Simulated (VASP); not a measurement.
# B3As4 (P-43m) in VASP: single point with PBE

Aim: the single point of B3As4 with PBE.

Program: VASP 6.6.1. These are calculated values, not measurements. Logs are shortened: lines on timing, memory, paths and dates and some standing lists are left out, and cuts for length are marked.

## 1. The cell of the first run

It takes space group P-43m (No. 215, cubic). The conventional cell has a = 4.769 Å, b = 4.769 Å, c = 4.769 Å, α = 90.00°, β = 90.00°, γ = 90.00°. Within 2.7 Å of B (site symmetry -42m) lie 4 As at 2.07 Å. Within 2.7 Å of As (site symmetry 3m) lie 3 B at 2.07 Å.

## 2. Single point, PBE

POSCAR reads:

```
B3As4
1.0
    4.7689594832      0.0000000000      0.0000000000
    0.0000000000      4.7689594832      0.0000000000
    0.0000000000      0.0000000000      4.7689594832
B As
3 4
Direct
    0.5000000000      0.0000000000      0.5000000000
    0.0000000000      0.5000000000      0.5000000000
    0.5000000000      0.5000000000      0.0000000000
    0.7524300653      0.7524300653      0.2475699347
    0.2475699347      0.2475699347      0.2475699347
    0.7524300653      0.2475699347      0.7524300653
    0.2475699347      0.7524300653      0.7524300653
```

INCAR.step1 reads:

```
SYSTEM = B3As4
PREC = Accurate
ENCUT = 420
EDIFF = 1E-6
ISMEAR = 0
SIGMA = 0.1
LREAL = .FALSE.
LASPH = .TRUE.
NELM = 120
ALGO = Normal
ISIF = 2
LWAVE = .FALSE.
LCHARG = .TRUE.
GGA = PE
NBANDS = 24
GGA_COMPAT = .FALSE.
NEDOS = 2001
LORBIT = 11
```

KPOINTS.step1 reads:

```
regular mesh
0
G
  6 6 6
  0 0 0
```

INCAR.step2 reads:

```
SYSTEM = B3As4
PREC = Accurate
ENCUT = 420
EDIFF = 1E-6
ISMEAR = -5
SIGMA = 0.1
LREAL = .FALSE.
LASPH = .TRUE.
NELM = 120
ALGO = Normal
ISIF = 2
LWAVE = .FALSE.
LCHARG = .FALSE.
GGA = PE
LORBIT = 11
NEDOS = 2001
ICHARG = 11
GGA_COMPAT = .FALSE.
```

KPOINTS.step2 reads:

```
regular mesh
0
G
  9 9 9
  0 0 0
```

Potentials or basis: VASP PAW PBE potentials, release 64 (B, As).

Run with:

```sh
$ cat potpaw_PBE.64/B/POTCAR potpaw_PBE.64/As/POTCAR > POTCAR
$ cp INCAR.step1 INCAR
$ cp KPOINTS.step1 KPOINTS
$ mpirun -np 1 vasp_std > vasp.out
$ cp INCAR.step2 INCAR
$ cp KPOINTS.step2 KPOINTS
$ mpirun -np 1 vasp_std > vasp.out
```

OUTCAR:

```text
SYSTEM = B3As4
   PREC = Accurate
   ENCUT = 420
   EDIFF = 1E-6
   ISMEAR = -5
   LREAL = .FALSE.
   LASPH = .TRUE.
   NELM = 120
   ISIF = 2
   GGA = PE
   LORBIT = 11
   ICHARG = 11

 ion  position               nearest neighbor table
   1  0.500  0.000  0.500-   4 2.07   5 2.07   6 2.07   7 2.07
   2  0.000  0.500  0.500-   4 2.07   5 2.07   6 2.07   7 2.07
   3  0.500  0.500  0.000-   4 2.07   5 2.07   6 2.07   7 2.07
   4  0.752  0.752  0.248-   1 2.07   2 2.07   3 2.07
   5  0.248  0.248  0.248-   1 2.07   2 2.07   3 2.07
   6  0.752  0.248  0.752-   1 2.07   2 2.07   3 2.07
   7  0.248  0.752  0.752-   1 2.07   2 2.07   3 2.07

  LATTYP: Found a simple cubic cell.
 ALAT       =     4.7689594832

  Lattice vectors:

 A1 = (   4.7689594832,   0.0000000000,   0.0000000000)
 A2 = (   0.0000000000,   4.7689594832,   0.0000000000)
 A3 = (   0.0000000000,   0.0000000000,   4.7689594832)

Analysis of symmetry for initial positions (statically):
=====================================================================
 Subroutine PRICEL returns:
 Original cell was already a primitive cell.

 Routine SETGRP: Setting up the symmetry group for a
 simple cubic supercell.

 Subroutine GETGRP returns: Found 24 space group operations
 (whereof 24 operations were pure point group operations)
 out of a pool of 48 trial point group operations.

The static configuration has the point symmetry T_d .

Analysis of symmetry for dynamics (positions and initial velocities):
=====================================================================
 Subroutine PRICEL returns:
 Original cell was already a primitive cell.

 Routine SETGRP: Setting up the symmetry group for a
 simple cubic supercell.

 Subroutine GETGRP returns: Found 24 space group operations
 (whereof 24 operations were pure point group operations)
 out of a pool of 48 trial point group operations.

The dynamic configuration has the point symmetry T_d .

 Subroutine INISYM returns: Found 24 space group operations
 (whereof 24 operations are pure point group operations),
 and found     1 'primitive' translations

----------------------------------------------------------------------------------------

                                     Primitive cell

  volume of cell :     108.4603

[... 114 lines left out ...]
   EFERMI =   0.00;   METHOD = LEGACY
   ISMEAR =    -5;   SIGMA  =   0.10  broadening in eV -4-tet -1-fermi 0-gaus
   EFERMI_NEDOS =   21; number of points for ismear=-14 and -15
   IALGO  =     38    algorithm
   IMIX   =      4    mixing-type and parameters
     AMIX     =   0.40;   BMIX     =  1.00
     AMIX_MAG =   1.60;   BMIX_MAG =  1.00
  volume/ion in A,a.u.               =      15.49       104.56
  Fermi-wavevector in a.u.,A,eV,Ry     =   1.054671  1.993040 15.134194  1.112332
  Thomas-Fermi vector in A             =   2.189841
   LORBIT       =     11    0 simple, 1 ext, 2 COOP (PROOUT), +10 PAW based schemes
   GGA     = PE    functional components
   LHFCALC =     F    Hartree Fock is set to
   AEXX    =    0.0000 exact exchange contribution
   IVDW    =     0    specifies the selected vdW correction
   LEPSILON=     F    determine dielectric tensor
   LRPA    =     F    only Hartree local field effects (RPA)
 non-spin polarized calculation
 Fermi weights with tetrahedron method with Bloechl corrections
  energy-cutoff  :      420.00
  volume of cell :      108.46
 maximum number of plane-waves:      2152
 NGX is ok and might be reduce to    32

 number of electron      28.9999991 magnetization

 Free energy of the ion-electron system (eV)
  ---------------------------------------------------
  ext. energy  EPLUGINS =         0.00000000
  ---------------------------------------------------
  free energy    TOTEN  =       -37.21142699 eV

  energy without entropy =      -37.21142699  energy(sigma->0) =      -37.21142699

 E-fermi :   5.3481     XC(G=0): -10.2982

 val. band max:        5.3948794671   @ k =   0.4444   0.4444   0.3333
 cond. band min:       5.3771405715   @ k =   0.3333   0.0000   0.0000
 fundamental gap:     -0.0177388955
 Fermi energy:         5.3481056228

 k-point     1 :       0.0000    0.0000    0.0000
  band No.  band energies     occupation
      1      -9.5336      2.00000
      2      -5.4140      2.00000
      3      -5.4140      2.00000
      4      -5.4140      2.00000
      5      -3.1060      2.00000
      6      -3.1060      2.00000
[... 481 lines left out ...]
      5      -2.0422      2.00000
      6      -1.4444      2.00000
[... 10 lines left out ...]
     17       8.9498      0.00000
     18       9.5089      0.00000

 [... further k-points ...]

------------------------ aborting loop because EDIFF is reached ----------------------------------------

  FORCE on cell =-STRESS in cart. coord.  units (eV):
  Direction    XX          YY          ZZ          XY          YZ          ZX
  --------------------------------------------------------------------------------------
  -------------------------------------------------------------------------------------
  Total        0.2462579      0.2462579      0.2462579      0.0000000      0.0000000     -0.0000000
  in kB        3.6377253      3.6377253      3.6377253      0.0000000      0.0000000     -0.0000000
  external PRESSURE =       3.6377253 kB  Pullay stress =       0.0000000 kB

 VOLUME and BASIS-vectors are now :
 -----------------------------------------------------------------------------
  energy-cutoff  :      420.00
  volume of cell :      108.46
      direct lattice vectors                 reciprocal lattice vectors
     4.768959483  0.000000000  0.000000000     0.209689347  0.000000000  0.000000000
     0.000000000  4.768959483  0.000000000     0.000000000  0.209689347  0.000000000
     0.000000000  0.000000000  4.768959483     0.000000000  0.000000000  0.209689347

 POSITION                                       TOTAL-FORCE (eV/Angst)
 -----------------------------------------------------------------------------------
      2.38448      0.00000      2.38448        -0.000000     -0.000000     -0.000000
      0.00000      2.38448      2.38448        -0.000000     -0.000000     -0.000000
      2.38448      2.38448      0.00000        -0.000000     -0.000000     -0.000000
      3.58831      3.58831      1.18065         0.009529      0.009529     -0.009529
      1.18065      1.18065      1.18065        -0.009529     -0.009529     -0.009529
      3.58831      1.18065      3.58831         0.009529     -0.009529      0.009529
      1.18065      3.58831      3.58831        -0.009529      0.009529      0.009529
 -----------------------------------------------------------------------------------
    total drift:                               -0.000000     -0.000000      0.000000

  FREE ENERGIE OF THE ION-ELECTRON SYSTEM (eV)
  ---------------------------------------------------
  free  energy   TOTEN  =       -37.2114269858 eV

  energy  without entropy=      -37.2114269858  energy(sigma->0) =      -37.21142699

 total charge

# of ion       s       p       d       tot
------------------------------------------
    1        0.674   1.139   0.000   1.812
    2        0.674   1.139   0.000   1.812
    3        0.674   1.139   0.000   1.812
    4        1.227   1.520   0.068   2.815
    5        1.227   1.520   0.068   2.815
    6        1.227   1.520   0.068   2.815
    7        1.227   1.520   0.068   2.815
--------------------------------------------------
tot          6.928   9.495   0.272  16.696
```

OSZICAR.step1:

```text
N       E                     dE             d eps       ncg     rms          rms(c)
DAV:   1     0.775710184085E+02    0.77571E+02   -0.10299E+04   960   0.855E+02
DAV:   2    -0.331539600853E+02   -0.11072E+03   -0.10445E+03  1248   0.161E+02
DAV:   3    -0.391098706257E+02   -0.59559E+01   -0.58970E+01  1248   0.367E+01
DAV:   4    -0.391696913273E+02   -0.59821E-01   -0.59770E-01  1168   0.391E+00
DAV:   5    -0.391706246555E+02   -0.93333E-03   -0.93307E-03  1296   0.409E-01    0.871E+00
DAV:   6    -0.373040566646E+02    0.18666E+01   -0.40371E+00  1072   0.903E+00    0.402E+00
DAV:   7    -0.372395353576E+02    0.64521E-01   -0.86626E-01  1280   0.397E+00    0.176E+00
DAV:   8    -0.372232083813E+02    0.16327E-01   -0.64163E-02  1144   0.130E+00    0.326E-01
DAV:   9    -0.372219360338E+02    0.12723E-02   -0.94492E-03  1160   0.476E-01    0.709E-02
DAV:  10    -0.372222051206E+02   -0.26909E-03   -0.12554E-03  1168   0.161E-01    0.299E-02
DAV:  11    -0.372222398309E+02   -0.34710E-04   -0.73297E-05  1184   0.482E-02    0.116E-02
DAV:  12    -0.372222387862E+02    0.10447E-05   -0.10250E-05  1216   0.138E-02    0.162E-03
DAV:  13    -0.372222389368E+02   -0.15058E-06   -0.37549E-07   776   0.308E-03
   1 F= -.37222239E+02 E0= -.37216396E+02  d E =-.116857E-01
```

Run time: 51 s. Hardware: 1 thread of Intel Xeon 8481C, shared host; peak memory 0.19 GiB.

Results:

| Item | Value |
| --- | --- |
| Valence electrons inside the program's atomic spheres | B 1.81; As 2.81 |

Levels at points of the mesh, in eV from the Fermi level:
| k point | band 10 | band 11 | band 12 | band 13 | band 14 | band 15 | band 16 | band 17 | band 18 |
| --- | --- | --- | --- | --- | --- | --- | --- | --- | --- |
| (0.00, 0.00, 0.00) | -4.01 | -2.61 | -2.61 | -2.61 | 1.25 | 1.25 | 1.25 | 1.76 | 1.76 |

Caveat: an odd number of electrons without spin polarisation forces a metal; a magnetic or distorted state may lie lower.
